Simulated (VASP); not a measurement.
A run of VASP 6.6.1:

File INCAR:

```
SYSTEM = Al3BN2
  ALGO = Normal
  EDIFF = 1E-6
  ENCUT = 600
  GGA = PE
  GGA_COMPAT = .FALSE.
  ISIF = 2
  ISMEAR = 0
  LASPH = .TRUE.
  LCHARG = .FALSE.
  LREAL = .FALSE.
  LWAVE = .FALSE.
  NBANDS = 20
  NELM = 120
  PREC = Accurate
  SIGMA = 0.15
```

Contents of KPOINTS:

```
k-points
0
G
  3 3 4
  0 0 0
```

The input POSCAR:

```
Al3BN2
1.0
    5.3129227432     -0.0000000029      0.0000000000
   -2.6564613691      4.6011260654      0.0000000000
    0.0000000000      0.0000000000      2.6045286100
Al B N
3 1 2
Direct
    0.5000000000      0.0000000000      0.5000000000
    0.5000000000      0.5000000000      0.5000000000
    0.0000000000      0.5000000000      0.5000000000
    0.0000000000      0.0000000000      0.0000000000
    0.3333333333      0.6666666667      0.0000000000
    0.6666666667      0.3333333333      0.0000000000
```

Potentials or basis: VASP PAW PBE potentials, release 64 (Al, B, N).

Command:

```console
$ cat potpaw_PBE.64/Al/POTCAR potpaw_PBE.64/B/POTCAR potpaw_PBE.64/N/POTCAR > POTCAR
$ mpirun -np 1 vasp_std > vasp.out
```

Hardware: 1 thread of Intel Xeon 8259CL, with other jobs on the host.

Question: How long does it take, and how much memory?

Answer: Run time: 28 s on 1 thread of Intel Xeon 8259CL, on a shared host, peak memory 0.19 GiB. Counts: scf iterations 14, k points 9.
